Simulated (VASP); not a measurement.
# SiO2 (Imm2) in VASP: single point with PBE

Aim: the single point of SiO2 with PBE.

Everything below comes from runs of VASP 6.6.1. Logs are shortened: lines on timing, memory, paths and dates and some standing lists are left out, and cuts for length are marked.

## 1. The cell of the first run

Symmetry: Imm2, No. 44, orthorhombic system. The conventional cell has a = 8.831 Å, b = 8.870 Å, c = 5.085 Å, α = 90.00°, β = 90.00°, γ = 90.00°. Si (site symmetry 1) has 4 O at 1.62 to 1.63 Å within 2.2 Å. Within 2.2 Å of O (site symmetry 1) lie 2 Si at 1.62 to 1.63 Å. Within 2.2 Å of O (site symmetry m) lie 2 Si at 1.63 Å. O (site symmetry m) has 2 Si at 1.62 Å within 2.2 Å.

## 2. Single point, PBE

File INCAR:

```
ALGO = Normal
EDIFF = 1E-7
ENCUT = 520
GGA = PE
ISIF = 2
ISMEAR = 0
LASPH = T
LCHARG = F
LREAL = F
LWAVE = F
NBANDS = 44
NELM = 80
PREC = Accurate
SIGMA = 0.02
```

File KPOINTS:

```
k-points
0
Gamma
  6 6 6
```

File POSCAR:

```
SiO2
1.0
   -4.4154678984      4.4349208652      2.5422846218
    4.4154678984     -4.4349208652      2.5422846218
    4.4154678984      4.4349208652     -2.5422846218
Si O
4 8
Direct
    0.6769084978      0.6779850337      0.3555122833
    0.3224727503      0.3213962145      0.6444877167
    0.3224727503      0.6779850337      0.0010765358
    0.6769084978      0.3213962145      0.9989234642
    0.5802596312      0.5812224234      0.5586652362
    0.0225571871      0.0215943950      0.4413347638
    0.4504354877      0.6658390776      0.2154035898
    0.6580014984      0.4470692640      0.2109322344
    0.2361370297      0.4470692640      0.7890677656
    0.4504354877      0.2350318979      0.7845964102
    0.0225571871      0.5812224234      0.0009627921
    0.5802596312      0.0215943950      0.9990372079
```

Potentials or basis: VASP PAW PBE potentials, release 64 (Si, O).

Run with:

```bash
$ cat potpaw_PBE.64/Si/POTCAR potpaw_PBE.64/O/POTCAR > POTCAR
$ mpirun -np 1 vasp_std > vasp.out
```

OUTCAR:

```text
EDIFF = 1E-7
   ENCUT = 520
   GGA = PE
   ISIF = 2
   ISMEAR = 0
   LASPH = T
   LREAL = F
   NELM = 80
   PREC = Accurate

 ion  position               nearest neighbor table
   1  0.677  0.678  0.356-   5 1.62   8 1.62   7 1.63   6 1.63   2 3.12   2 3.12   3 3.14
   2  0.322  0.321  0.644-   6 1.62   9 1.62  10 1.63   5 1.63   1 3.12   1 3.12   4 3.14
   3  0.322  0.678  0.001-  11 1.62   9 1.62   7 1.63  12 1.63   4 3.12   4 3.12   1 3.14
   4  0.677  0.321  0.999-  12 1.62   8 1.62  10 1.63  11 1.63   3 3.12   3 3.12   2 3.14
   5  0.580  0.581  0.559-   1 1.62   2 1.63
   6  0.023  0.022  0.441-   2 1.62   1 1.63
   7  0.450  0.666  0.215-   3 1.63   1 1.63
   8  0.658  0.447  0.211-   4 1.62   1 1.62
   9  0.236  0.447  0.789-   2 1.62   3 1.62
  10  0.450  0.235  0.785-   2 1.63   4 1.63
  11  0.023  0.581  0.001-   3 1.62   4 1.63
  12  0.580  0.022  0.999-   4 1.62   3 1.63

  LATTYP: Found a body centered orthorhombic cell.
 ALAT       =     5.0845692436
 B/A-ratio  =     1.7368110008
 C/A-ratio  =     1.7444627667

  Lattice vectors:

 A1 = (   4.4154678984,  -4.4349208652,   2.5422846218)
 A2 = (  -4.4154678984,  -4.4349208652,  -2.5422846218)
 A3 = (   4.4154678984,   4.4349208652,  -2.5422846218)

Analysis of symmetry for initial positions (statically):
=====================================================================
 Subroutine PRICEL returns:
 Original cell was already a primitive cell.

 Routine SETGRP: Setting up the symmetry group for a
 body centered orthorhombic supercell.

 Subroutine GETGRP returns: Found  4 space group operations
 (whereof  4 operations were pure point group operations)
 out of a pool of  8 trial point group operations.

The static configuration has the point symmetry C_2v.

Analysis of symmetry for dynamics (positions and initial velocities):
=====================================================================
 Subroutine PRICEL returns:
 Original cell was already a primitive cell.

 Routine SETGRP: Setting up the symmetry group for a
 body centered orthorhombic supercell.

 Subroutine GETGRP returns: Found  4 space group operations
 (whereof  4 operations were pure point group operations)
 out of a pool of  8 trial point group operations.

The dynamic configuration has the point symmetry C_2v.

 Subroutine INISYM returns: Found  4 space group operations
[... 127 lines left out ...]
   PSTRESS=    0.0 pullay stress
   NELECT =      64.0000    total number of electrons
   NUPDOWN=      -1.0000    fix difference up-down
   EMIN   =  10.00;   EMAX   =-10.00  energy-range for DOS
   EFERMI =   0.00;   METHOD = LEGACY
   ISMEAR =     0;   SIGMA  =   0.02  broadening in eV -4-tet -1-fermi 0-gaus
   EFERMI_NEDOS =   21; number of points for ismear=-14 and -15
   IALGO  =     38    algorithm
   IMIX   =      4    mixing-type and parameters
     AMIX     =   0.40;   BMIX     =  1.00
     AMIX_MAG =   1.60;   BMIX_MAG =  1.00
  volume/ion in A,a.u.               =      16.59       111.99
  Fermi-wavevector in a.u.,A,eV,Ry     =   1.121379  2.119100 17.109213  1.257492
  Thomas-Fermi vector in A             =   2.258032
   LORBIT       =      0    0 simple, 1 ext, 2 COOP (PROOUT), +10 PAW based schemes
   GGA     = PE    functional components
   LHFCALC =     F    Hartree Fock is set to
   AEXX    =    0.0000 exact exchange contribution
   IVDW    =     0    specifies the selected vdW correction
   LEPSILON=     F    determine dielectric tensor
   LRPA    =     F    only Hartree local field effects (RPA)
 non-spin polarized calculation
 Gauss-broadening in eV      SIGMA  =   0.02
  energy-cutoff  :      520.00
  volume of cell :      199.13
 maximum number of plane-waves:      5389
   NGX = 25   NGY = 25   NGZ = 25

 number of electron      64.0000005 magnetization

 Free energy of the ion-electron system (eV)
  ---------------------------------------------------
  ext. energy  EPLUGINS =         0.00000000
  ---------------------------------------------------
  free energy    TOTEN  =       -94.94557573 eV

  energy without entropy =      -94.94557573  energy(sigma->0) =      -94.94557573

 E-fermi :  -0.8141     XC(G=0):  -7.6397

 val. band max:       -0.9136113528   @ k =  -0.1667  -0.1667   0.1667
 cond. band min:       4.6043552605   @ k =   0.0000   0.0000   0.0000
 fundamental gap:      5.5179666133
 Fermi energy:        -0.8141386751

 k-point     1 :       0.0000    0.0000    0.0000
  band No.  band energies     occupation
      1     -20.1916      2.00000
      2     -19.3394      2.00000
      3     -18.7946      2.00000
      4     -18.7937      2.00000
      5     -18.2235      2.00000
      6     -18.1898      2.00000
[... 1117 lines left out ...]
     43       9.8973      0.00000
     44      10.2102      0.00000

 [... further k-points ...]

------------------------ aborting loop because EDIFF is reached ----------------------------------------

  FORCE on cell =-STRESS in cart. coord.  units (eV):
  Direction    XX          YY          ZZ          XY          YZ          ZX
  --------------------------------------------------------------------------------------
  -------------------------------------------------------------------------------------
  Total        0.0895837      0.0830032      0.0778330      0.0000000      0.0000000      0.0000000
  in kB        0.7207638      0.6678185      0.6262213      0.0000000      0.0000000      0.0000000
  external PRESSURE =       0.6716012 kB  Pullay stress =       0.0000000 kB

 VOLUME and BASIS-vectors are now :
 -----------------------------------------------------------------------------
  energy-cutoff  :      520.00
  volume of cell :      199.13
      direct lattice vectors                 reciprocal lattice vectors
    -4.415467898  4.434920865  2.542284622     0.000000000  0.112741583  0.196673494
     4.415467898 -4.434920865  2.542284622     0.113238282  0.000000000  0.196673494
     4.415467898  4.434920865 -2.542284622     0.113238282  0.112741583  0.000000000

 POSITION                                       TOTAL-FORCE (eV/Angst)
 -----------------------------------------------------------------------------------
      1.57451      1.57189      2.54071         0.010915      0.011114      0.001979
      2.84096      2.86303     -0.00157        -0.010915     -0.011114      0.001979
      1.57451     -1.57189      2.54071         0.010915     -0.011114      0.001979
      2.84096      6.00682     -0.00157        -0.010915      0.011114      0.001979
      2.47102      2.47337      1.53253        -0.001519     -0.000830     -0.004255
      1.94445      1.96155     -1.00975         0.001519      0.000830     -0.004255
      1.90222     -0.00000      2.29027        -0.009031      0.000000      0.001444
     -0.00000      1.87094      2.27315         0.000000     -0.007538      0.003108
      4.41547      2.56399     -0.26913         0.000000      0.007538      0.003108
      2.51325      4.43492     -0.25201         0.009031      0.000000      0.001444
      2.47102     -2.47337      1.53253        -0.001519      0.000830     -0.004255
      1.94445      6.90829     -1.00975         0.001519     -0.000830     -0.004255
 -----------------------------------------------------------------------------------
    total drift:                               -0.000004     -0.000002      0.000058

  FREE ENERGIE OF THE ION-ELECTRON SYSTEM (eV)
  ---------------------------------------------------
  free  energy   TOTEN  =       -94.9455757331 eV

  energy  without entropy=      -94.9455757331  energy(sigma->0) =      -94.94557573
```

OSZICAR:

```text
N       E                     dE             d eps       ncg     rms          rms(c)
DAV:   1     0.435366040045E+03    0.43537E+03   -0.31982E+04  4072   0.130E+03
DAV:   2    -0.698294611509E+02   -0.50520E+03   -0.48541E+03  5204   0.310E+02
DAV:   3    -0.107382907516E+03   -0.37553E+02   -0.37356E+02  4928   0.908E+01
DAV:   4    -0.107941651973E+03   -0.55874E+00   -0.55757E+00  5072   0.122E+01
DAV:   5    -0.107952794678E+03   -0.11143E-01   -0.11136E-01  4960   0.167E+00    0.289E+01
DAV:   6    -0.949523787865E+02    0.13000E+02   -0.50932E+01  4724   0.324E+01    0.135E+01
DAV:   7    -0.949608144160E+02   -0.84356E-02   -0.15071E+00  4872   0.498E+00    0.500E+00
DAV:   8    -0.949372807438E+02    0.23534E-01   -0.75413E-02  4988   0.167E+00    0.192E+00
DAV:   9    -0.949426084107E+02   -0.53277E-02   -0.43734E-02  4904   0.120E+00    0.392E-01
DAV:  10    -0.949458868547E+02   -0.32784E-02   -0.52959E-03  4396   0.347E-01    0.136E-01
DAV:  11    -0.949455997208E+02    0.28713E-03   -0.20207E-03  4704   0.229E-01    0.365E-02
DAV:  12    -0.949455828991E+02    0.16822E-04   -0.80398E-05  4876   0.486E-02    0.292E-02
DAV:  13    -0.949455772764E+02    0.56227E-05   -0.59467E-06  4752   0.169E-02    0.137E-02
DAV:  14    -0.949455759382E+02    0.13382E-05   -0.54439E-06  4468   0.131E-02    0.343E-03
DAV:  15    -0.949455758175E+02    0.12065E-06   -0.45741E-07  4744   0.502E-03    0.265E-03
DAV:  16    -0.949455757331E+02    0.84423E-07   -0.22630E-07  3552   0.257E-03
   1 F= -.94945576E+02 E0= -.94945576E+02  d E =-.190196E-14
```

It took 6.6 min on 1 thread of Intel Xeon 6975P-C (Granite Rapids), shared host; peak memory 0.5 GiB.

Results:

```yaml
Free_energy: -94.9456 eV
Pressure: 0.1 GPa
Largest_force: 0.016 eV/Å
Band_gap_on_the_k_mesh: 5.52 eV (least direct gap 5.57 eV)
```

Forces on the atoms (eV/Å):
```
Si   0.011  0.011  0.002
Si  -0.011 -0.011  0.002
Si   0.011 -0.011  0.002
Si  -0.011  0.011  0.002
O   -0.002 -0.001 -0.004
O    0.002  0.001 -0.004
O   -0.009  0.000  0.001
O    0.000 -0.008  0.003
O    0.000  0.008  0.003
O    0.009  0.000  0.001
O   -0.002  0.001 -0.004
O    0.002 -0.001 -0.004
```

Levels at points of the mesh, in eV from the valence-band top:
| k point | band 30 | band 31 | band 32 | band 33 | band 34 | band 35 |
| --- | --- | --- | --- | --- | --- | --- |
| (0.00, 0.00, 0.00) | -0.68 | -0.63 | -0.05 | 5.52 | 8.77 | 8.81 |
| (0.50, 0.00, 0.00) | -0.63 | -0.46 | -0.11 | 7.66 | 8.16 | 8.86 |
| (0.00, 0.50, 0.00) | -0.64 | -0.47 | -0.11 | 7.67 | 8.16 | 8.86 |
| (0.50, 0.50, 0.00) | -0.55 | -0.40 | -0.23 | 6.77 | 7.11 | 8.69 |
| (0.50, 0.50, 0.50) | -0.36 | -0.33 | -0.04 | 7.64 | 7.64 | 7.95 |

A k mesh can miss the band edges.
